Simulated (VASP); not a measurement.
A run of VASP 6.6.1 is set up as follows.

File INCAR:

```
ALGO = Normal ; EDIFF = 1E-6
ENCUT = 520 ; GGA = PE
GGA_COMPAT = F ; ISIF = 2
ISMEAR = -1 ; ISYM = -1
LASPH = T ; LCHARG = T
LELF = T ; LREAL = Auto
LVHAR = T ; LWAVE = F
NBANDS = 129 ; NELM = 120
PREC = Accurate ; SIGMA = 0.01
```

The input KPOINTS:

```
explicit points
1
Reciprocal
  0.25000000   0.25000000   0.25000000 1
```

Contents of POSCAR:

```
TiSi18N24
1.0
    7.6633883300      0.0000000000      0.0000000000
   -3.8316941700      6.6366889800      0.0000000000
    0.0000000000      0.0000000000      8.7784169900
Si N Ti
18 24 1
Direct
    0.2285890395      0.8250975775      0.2495240318
    0.4052782523      0.2332993161      0.0840626506
    0.8230814688      0.5919248306      0.0840714221
    0.1749831934      0.4116495452      0.2485917452
    0.5934782992      0.7671362957      0.2498261364
    0.7689923553      0.1740120719      0.0839941872
    0.2350616741      0.8124557315      0.5839803470
    0.4047677450      0.2290990288      0.4140605310
    0.8229179270      0.5864796455      0.4145587985
    0.1492727838      0.3799706461      0.5835743513
    0.5869412872      0.7570541599      0.5837436301
    0.7710339274      0.1737049911      0.4145142574
    0.2284193735      0.8250484566      0.9182674973
    0.4043602669      0.2291366982      0.7538800000
    0.8229124259      0.5859631228      0.7531765702
    0.1752333848      0.4119774195      0.9189737750
    0.5939946553      0.7674207749      0.9179194847
    0.7709886906      0.1737679743      0.7531425094
    0.3351398093      0.6711789589      0.2490150562
    0.6651274381      0.3311190274      0.0841051411
    0.9671655019      0.6693913205      0.2490032089
    0.2957312294      0.9713870907      0.0838069097
    0.6686690006      0.6985213582      0.0839916811
    0.3306309781      0.3031736166      0.2501927173
    0.0311141817      0.3311389168      0.0836941331
    0.6996756854      0.0278854412      0.2499169272
    0.3280598611      0.6516817366      0.5838487743
    0.6620230865      0.3263282348      0.4168449738
    0.9642009222      0.6666393458      0.5838642669
    0.2920369895      0.9647904278      0.4213944273
    0.6657359175      0.6925763756      0.4166669235
    0.3259516238      0.2903749152      0.5838510526
    0.0258536403      0.3542029779      0.4068472714
    0.7184582005      0.0267511406      0.5837659576
    0.3355624010      0.6715802132      0.9185528563
    0.6616883073      0.3260417968      0.7515194377
    0.9668825618      0.6695368750      0.9187852444
    0.2914825911      0.9647250337      0.7466637786
    0.6665995792      0.6931726067      0.7509492893
    0.3308655318      0.3036401142      0.9178069359
    0.0258938554      0.3539423057      0.7605315409
    0.7011101037      0.0281854401      0.9177450797
    0.0414037455      0.0128128650      0.5852058527
```

Potentials or basis: VASP PAW PBE potentials, release 64 (Si, N, Ti_sv).

Run with:

```sh
$ cat potpaw_PBE.64/Si/POTCAR potpaw_PBE.64/N/POTCAR potpaw_PBE.64/Ti_sv/POTCAR > POTCAR
$ mpirun -np 1 vasp_std > vasp.out
```

What does it give for the largest force?

0.044 eV/Å.

Estimate the pressure.

2.5 GPa.

Stress tensor (GPa, compression positive):
```
 1.50  0.17 -0.01
 0.17  2.18  0.04
-0.01  0.04  3.67
```

The PBE single point behind this (43 atoms in its input) took 6.4 min of wall time on one MPI rank of Intel Xeon 8259CL. The host was shared, so the time is rough.
